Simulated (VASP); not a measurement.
# Mg2CdN2 (P-3m1) in VASP: settings compared

Mg2CdN2 is run at these levels: PBEsol+D4, PBE; tasks: single point.

All numbers are computed with VASP 6.6.1; they aren't measurements. Logs are shortened: lines on timing, memory, paths and dates and some standing lists are left out, and cuts for length are marked.

**1. The cell of the first run**

Symmetry: P-3m1, No. 164, trigonal system. The conventional cell has a = 3.443 Å, b = 3.443 Å, c = 5.799 Å, α = 90.00°, β = 90.00°, γ = 120.00°. Within 2.7 Å of Mg (site symmetry 3m) lie 4 N at 2.03 to 2.21 Å and 3 Mg at 2.67 Å. Within 3.3 Å of Cd (site symmetry -3m) lie 6 N at 2.54 Å and 6 Mg at 2.83 Å. Within 2.7 Å of N (site symmetry 3m) lie 4 Mg at 2.03 to 2.21 Å and 3 Cd at 2.54 Å.

**2. Single point, PBEsol+D4, collinear spin**

The input, INCAR:

```
  ALGO = Normal
  EDIFF = 1E-6
  ENCUT = 840
  GGA = PS
  GGA_COMPAT = False
  ISIF = 2
  ISMEAR = 0
  ISPIN = 2
  ISYM = 0
  IVDW = 13
  LASPH = True
  LCHARG = False
  LORBIT = 11
  LREAL = False
  LWAVE = False
  MAGMOM = 0 -4 0 0 0
  NBANDS = 37
  NELM = 200
  PREC = Accurate
  SIGMA = 0.1
```

The input, KPOINTS:

```
k-points
0
Gamma
  3 1 2
```

The input, POSCAR:

```
Mg2CdN2
1.0
    3.4429283656      0.0000000000      0.0000000000
   -1.7214641828      2.9816634281      0.0000000000
    0.0000000000      0.0000000000      5.7986440527
Mg Cd N
2 1 2
Direct
    0.6666666667      0.3333333333      0.1534420000
    0.3333333333      0.6666666667      0.8465580000
    0.0000000000      0.0000000000      0.5000000000
    0.6666666667      0.3333333333      0.7722310000
    0.3333333333      0.6666666667      0.2277690000
```

Potentials or basis: VASP PAW PBE potentials, release 64 (Mg_sv, Cd_sv_GW, N).

Run with:

```sh
$ cat potpaw_PBE.64/Mg_sv/POTCAR potpaw_PBE.64/Cd_sv_GW/POTCAR potpaw_PBE.64/N/POTCAR > POTCAR
$ mpirun -np 1 vasp_std > vasp.out
```

OUTCAR:

```text
EDIFF = 1E-6
   ENCUT = 840
   GGA = PS
   ISIF = 2
   ISMEAR = 0
   ISPIN = 2
   ISYM = 0
   IVDW = 13
   LASPH = True
   LORBIT = 11
   LREAL = False
   NELM = 200
   PREC = Accurate

 ion  position               nearest neighbor table
   1  0.667  0.333  0.153-
   2  0.333  0.667  0.847-
   3  0.000  0.000  0.500-
   4  0.667  0.333  0.772-
   5  0.333  0.667  0.228-

IMPORTANT INFORMATION: All symmetrisations will be switched off!
NOSYMM: (Re-)initialisation of all symmetry stuff for point group C_1.

----------------------------------------------------------------------------------------

                                     Primitive cell

  volume of cell :      59.5269

  direct lattice vectors                    reciprocal lattice vectors
     3.442928366  0.000000000  0.000000000     0.290450423  0.167691630  0.000000000
    -1.721464183  2.981663428  0.000000000     0.000000000  0.335383260  0.000000000
     0.000000000  0.000000000  5.798644053     0.000000000  0.000000000  0.172454110

  length of vectors
     3.442928366  3.442928366  5.798644053     0.335383260  0.335383260  0.172454110

  position of ions in fractional coordinates (direct lattice)
     0.666666667  0.333333333  0.153442000
     0.333333333  0.666666667  0.846558000
     0.000000000  0.000000000  0.500000000
     0.666666667  0.333333333  0.772231000
     0.333333333  0.666666667  0.227769000

  ion indices of the primitive-cell ions
   primitive index   ion index
                 1           1
                 2           2
                 3           3
                 4           4
                 5           5

----------------------------------------------------------------------------------------

 KPOINTS: k-points

Automatic generation of k-mesh.
 Grid dimensions read from file:
 generate k-points for:    3    1    2

 Generating k-lattice:

  Cartesian coordinates                     Fractional coordinates (reciprocal lattice)
     0.096816808  0.055897210  0.000000000     0.333333333 -0.000000000  0.000000000
     0.000000000  0.335383260  0.000000000     0.000000000  1.000000000  0.000000000
     0.000000000  0.000000000  0.086227055     0.000000000  0.000000000  0.500000000

  Length of vectors
     0.111794420  0.335383260  0.086227055

  Shift w.r.t. Gamma in fractional coordinates (k-lattice)
     0.000000000  0.000000000  0.000000000

 -----------------------------------------------------------------------------
|                                                                             |
|           W    W    AA    RRRRR   N    N  II  N    N   GGGG   !!!           |
|           W    W   A  A   R    R  NN   N  II  NN   N  G    G  !!!           |
|           W    W  A    A  R    R  N N  N  II  N N  N  G       !!!           |
|           W WW W  AAAAAA  RRRRR   N  N N  II  N  N N  G  GGG   !            |
|           WW  WW  A    A  R   R   N   NN  II  N   NN  G    G                |
|           W    W  A    A  R    R  N    N  II  N    N   GGGG   !!!           |
|                                                                             |
|     Your reciprocal lattice and k-lattice belong to different lattice       |
|     classes:                                                                |
|                                                                             |
|        The reciprocal lattice is hexagonal,                                 |
|        whereas your k-lattice is base centered orthorhombic.                |
|                                                                             |
|     Results are often still useful ...                                      |
|                                                                             |
 -----------------------------------------------------------------------------

 WARNING: IBZKPT: internal override: KBLOWUP is changed to .FALSE.
      ... skipping the blow-up phase ...

 Subroutine IBZKPT returns following result:
 ===========================================

 Found      4 irreducible k-points:

 Following reciprocal coordinates:
            Coordinates               Weight
  0.000000  0.000000  0.000000      1.000000
  0.333333 -0.000000  0.000000      2.000000
  0.000000  0.000000  0.500000      1.000000
  0.333333 -0.000000  0.500000      2.000000
   k-points           NKPTS =      4   k-points in BZ     NKDIM =      4   number of bands    NBANDS=     37
   number of dos      NEDOS =    301   number of ions     NIONS =      5
   total plane-waves  NPLWV =  72576
   dimension x,y,z NGX =    36 NGY =   36 NGZ =   56
   dimension x,y,z NGXF=    72 NGYF=   72 NGZF=  112
   ions per type =               2   1   2
   NGX,Y,Z   is equivalent  to a cutoff of  17.38, 17.38, 16.06 a.u.
   NGXF,Y,Z  is equivalent  to a cutoff of  34.77, 34.77, 32.11 a.u.
 SYSTEM =  unknown system
   PREC   = accura    normal or accurate (medium, high low for compatibility)
   ISTART =      0    job   : 0-new  1-cont  2-samecut
   ICHARG =      2    charge: 1-file 2-atom 10-const
   ISPIN  =      2    spin polarized calculation?
   LNONCOLLINEAR =      F non collinear calculations
   LSORBIT =      F    spin-orbit coupling
   LASPH  =      T    aspherical Exc in radial PAW
   ENCUT  =  840.0 eV  61.74 Ry    7.86 a.u.   8.14  8.14 13.70*2*pi/ulx,y,z
   NELM   =    200;   NELMIN=  2; NELMDL= -5     # of ELM steps
   EDIFF  = 0.1E-05   stopping-criterion for ELM
   LREAL  =      F    real-space projection
   EDIFFG = 0.1E-04   stopping-criterion for IOM
   NSW    =      0    number of steps for IOM
   IBRION =     -1    ionic relax: 0-MD 1-quasi-New 2-CG
   NFREE  =      0    steps in history (QN), initial steepest desc. (CG)
   ISIF   =      2    stress and relaxation
   ISYM   =      0    0-nonsym 1-usesym 2-fastsym
   POTIM  = 0.5000    time-step for ionic-motion
   TEBEG  =    0.0;   TEEND  =   0.0 temperature during run
   PSTRESS=    0.0 pullay stress
   NELECT =      50.0000    total number of electrons
   NUPDOWN=      -1.0000    fix difference up-down
   EMIN   =  10.00;   EMAX   =-10.00  energy-range for DOS
   EFERMI =   0.00;   METHOD = LEGACY
   ISMEAR =     0;   SIGMA  =   0.10  broadening in eV -4-tet -1-fermi 0-gaus
   EFERMI_NEDOS =   21; number of points for ismear=-14 and -15
   IALGO  =     38    algorithm
   IMIX   =      4    mixing-type and parameters
     AMIX     =   0.40;   BMIX     =  1.00
     AMIX_MAG =   1.60;   BMIX_MAG =  1.00
  volume/ion in A,a.u.               =      11.91        80.34
  Fermi-wavevector in a.u.,A,eV,Ry     =   1.544640  2.918945 32.462294  2.385911
  Thomas-Fermi vector in A             =   2.650132
   LORBIT       =     11    0 simple, 1 ext, 2 COOP (PROOUT), +10 PAW based schemes
   GGA     = PS    functional components
   LHFCALC =     F    Hartree Fock is set to
   AEXX    =    0.0000 exact exchange contribution
   IVDW    =    13    specifies the selected vdW correction
   LEPSILON=     F    determine dielectric tensor
   LRPA    =     F    only Hartree local field effects (RPA)
 spin polarized calculation
 Gauss-broadening in eV      SIGMA  =   0.10
  energy-cutoff  :      840.00
  volume of cell :       59.53
 maximum number of plane-waves:      3297
 NGX is ok and might be reduce to    36

 number of electron      49.9999996 magnetization       0.0000693

 number of electron      49.9999996 magnetization      -0.0000608

 Free energy of the ion-electron system (eV)
  ---------------------------------------------------
  ext. energy  EPLUGINS =         0.00000000
  ---------------------------------------------------
  free energy    TOTEN  =       -21.24389762 eV

  energy without entropy =      -21.24386234  energy(sigma->0) =      -21.24387998

 E-fermi :   5.1130     XC(G=0): -11.4892

 val. band max:        4.8619231908   @ k =   0.0000   0.0000   0.5000
 cond. band min:       5.3636377001   @ k =   0.0000   0.0000   0.0000
 fundamental gap:      0.5017145092
 Fermi energy:         5.1130096325

 spin component 1

 k-point     1 :       0.0000    0.0000    0.0000
  band No.  band energies     occupation
      1     -97.1164      1.00000
      2     -68.5572      1.00000
      3     -68.5390      1.00000
      4     -58.2552      1.00000
      5     -58.2263      1.00000
      6     -58.1437      1.00000
[... 29 lines left out ...]
     36      17.9006      0.00000
     37      18.0076      0.00000
[... 88 lines left out ...]
      6     -58.1473      1.00000
[... 29 lines left out ...]
     36      19.8495      0.00000
     37      20.7393      0.00000
 Fermi energy:         5.1130096325

 spin component 2

 k-point     1 :       0.0000    0.0000    0.0000
  band No.  band energies     occupation
      1     -97.1164      1.00000
      2     -68.5571      1.00000
      3     -68.5390      1.00000
      4     -58.2552      1.00000
      5     -58.2263      1.00000
      6     -58.1437      1.00000
[... 29 lines left out ...]
     36      17.8980      0.00000
     37      18.0502      0.00000
[... 118 lines left out ...]
     36      19.8494      0.00000
     37      20.7396      0.00000

------------------------ aborting loop because EDIFF is reached ----------------------------------------

  DFT-D4 for vdW energy calculation

  Edisp (eV):   -0.70297

  FORCE on cell =-STRESS in cart. coord.  units (eV):
  Direction    XX          YY          ZZ          XY          YZ          ZX
  --------------------------------------------------------------------------------------
  -------------------------------------------------------------------------------------
  Total       1.80503     0.59933     3.05714     1.04420     0.18413     0.31892
  in kB      48.58282    16.13099    82.28361    28.10495     4.95584     8.58383
  external pressure =       49.00 kB  Pullay stress =        0.00 kB

 VOLUME and BASIS-vectors are now :
 -----------------------------------------------------------------------------
  energy-cutoff  :      840.00
  volume of cell :       59.53
      direct lattice vectors                 reciprocal lattice vectors
     3.442928366  0.000000000  0.000000000     0.290450423  0.167691630  0.000000000
    -1.721464183  2.981663428  0.000000000     0.000000000  0.335383260  0.000000000
     0.000000000  0.000000000  5.798644053     0.000000000  0.000000000  0.172454110

 POSITION                                       TOTAL-FORCE (eV/Angst)
 -----------------------------------------------------------------------------------
      1.72146      0.99389      0.88976        -0.781382     -0.451134      0.204640
     -0.00000      1.98778      4.90889         0.781321      0.451108     -0.204659
      0.00000      0.00000      2.89932         0.000017     -0.000019      0.000183
      1.72146      0.99389      4.47789        -0.969391     -0.559672      0.746089
     -0.00000      1.98778      1.32075         0.969434      0.559716     -0.746253
 -----------------------------------------------------------------------------------
    total drift:                               -0.000153     -0.000137      0.000381

  FREE ENERGIE OF THE ION-ELECTRON SYSTEM (eV)
  ---------------------------------------------------
  free  energy   TOTEN  =       -21.9468654177 eV

  energy  without entropy=      -21.9468301418  energy(sigma->0) =      -21.94684778

 total charge

# of ion       s       p       d       f       tot
--------------------------------------------------
    1        2.081   6.029   0.057   0.000   8.167
    2        2.081   6.029   0.057   0.000   8.167
    3        2.278   6.164   9.188   0.012  17.643
    4        1.188   2.475   0.000   0.000   3.663
    5        1.188   2.475   0.000   0.000   3.663
--------------------------------------------------
tot          8.817  23.171   9.302   0.012  41.302

 magnetization (x)

# of ion       s       p       d       f       tot
--------------------------------------------------
    1       -0.000  -0.000  -0.000   0.000  -0.000
    2        0.000   0.000   0.000   0.000   0.000
    3       -0.000  -0.000   0.000   0.000  -0.000
    4       -0.000   0.000   0.000   0.000   0.000
    5       -0.000   0.000   0.000   0.000  -0.000
--------------------------------------------------
tot         -0.000   0.000   0.000   0.000   0.000
```

Run time: 53 s. Hardware: 1 thread of Intel Xeon Platinum 8375C at 2.90GHz (Ice Lake), shared host; peak memory 0.32 GiB.

Results:

- Free energy: -21.9469 eV
- Pressure: 4.9 GPa
- Largest force: 1.345 eV/Å
- Band gap on the k mesh: 0.50 eV (least direct gap 0.77 eV)
- Net moment: 0.00 μB per cell
- Valence electrons inside the program's atomic spheres: Mg 8.17; Cd 17.64; N 3.66
- Dispersion energy per atom: -0.141 eV

Forces in eV/Å, atoms in the order of the input:
```
Mg  -0.781 -0.451  0.205
Mg   0.781  0.451 -0.205
Cd   0.000  0.000  0.000
N   -0.969 -0.560  0.746
N    0.969  0.560 -0.746
```

Caveat: the k points lie up to 1.86 Å⁻¹ apart, too coarse for converged energies, forces and pressures; semilocal functionals underestimate gaps, and a narrow one can read as zero; the PAW data sets were made with another functional, which shifts forces and pressure a little.

**3. Single point, PBE, collinear spin**

This run uses another cell than the first one, of 13.08 Å³/atom.

The input, INCAR:

```
ALGO = Normal ; EDIFF = 1E-6
ENCUT = 600 ; GGA = PE
GGA_COMPAT = F ; ISIF = 2
ISMEAR = 0 ; ISPIN = 2
LASPH = T ; LCHARG = F
LORBIT = 11 ; LREAL = F
LWAVE = F ; MAGMOM = 0 0 0.1 0 0
NBANDS = 25 ; NELM = 200
PREC = Accurate ; SIGMA = 0.1
```

The input, KPOINTS:

```
k-points
0
Gamma
  6 6 4
```

Changes to POSCAR since step 2:

```diff
@@ -2,5 +2,5 @@
 1.0
-    3.4429283656      0.0000000000      0.0000000000
-   -1.7214641828      2.9816634281      0.0000000000
-    0.0000000000      0.0000000000      5.7986440527
+    3.5528825911      0.0000000000      0.0000000000
+   -1.7764412955      3.0768865806      0.0000000000
+    0.0000000000      0.0000000000      5.9838310064
 Mg Cd N
```

Potentials or basis: VASP PAW PBE potentials, release 64 (Mg, Cd, N).

Run with:

```sh
$ cat potpaw_PBE.64/Mg/POTCAR potpaw_PBE.64/Cd/POTCAR potpaw_PBE.64/N/POTCAR > POTCAR
$ mpirun -np 1 vasp_std > vasp.out
```

Run time: 80 s. Hardware: 1 thread of Intel Xeon (Emerald Rapids), shared host; peak memory 0.26 GiB.

Results (log left out):

```yaml
Free_energy: -21.6313 eV
Pressure: -0.4 GPa
Largest_force: 0.027 eV/Å
Band_gap_on_the_k_mesh: 0.35 eV (least direct gap 0.68 eV)
Net_moment: 0.00 μB per cell
Valence_electrons_inside_the_program's_atomic_spheres: Mg 0.44; Cd 10.24; N 3.62
```

Forces on the atoms (eV/Å):
```
Mg   0.000  0.000  0.027
Mg   0.000  0.000 -0.027
Cd   0.000  0.000  0.000
N    0.000  0.000  0.009
N    0.000  0.000 -0.009
```

Levels at points of the mesh, in eV from the valence-band top:
Spin up:
```
           k point  band 10  band 11  band 12  band 13  band 14  band 15  band 16  band 17
(0.00, 0.00, 0.00)    -0.34    -0.34    -0.32    -0.32     0.35     4.24     6.93     9.06
(0.50, 0.00, 0.00)    -2.35    -1.44    -0.93    -0.17     3.55     4.04     5.04     7.16
(0.00, 0.00, 0.50)    -0.57    -0.57    -0.07    -0.07     2.99     3.00     7.69     8.96
(0.50, 0.00, 0.50)    -1.24    -0.94    -0.78    -0.55     2.90     3.09     6.64     7.61
```
Spin down:
| k point | band 11 | band 12 | band 13 | band 14 | band 15 | band 16 |
| --- | --- | --- | --- | --- | --- | --- |
| (0.00, 0.00, 0.00) | -0.34 | -0.32 | -0.32 | 0.35 | 4.24 | 6.93 |
| (0.50, 0.00, 0.00) | -1.44 | -0.93 | -0.17 | 3.55 | 4.04 | 5.04 |
| (0.00, 0.00, 0.50) | -0.57 | -0.07 | -0.07 | 2.99 | 3.00 | 7.69 |
| (0.50, 0.00, 0.50) | -0.94 | -0.78 | -0.55 | 2.90 | 3.09 | 6.64 |

Caveat: semilocal functionals underestimate gaps, and a narrow one can read as zero.

(Part 1 of 2 ends here.)
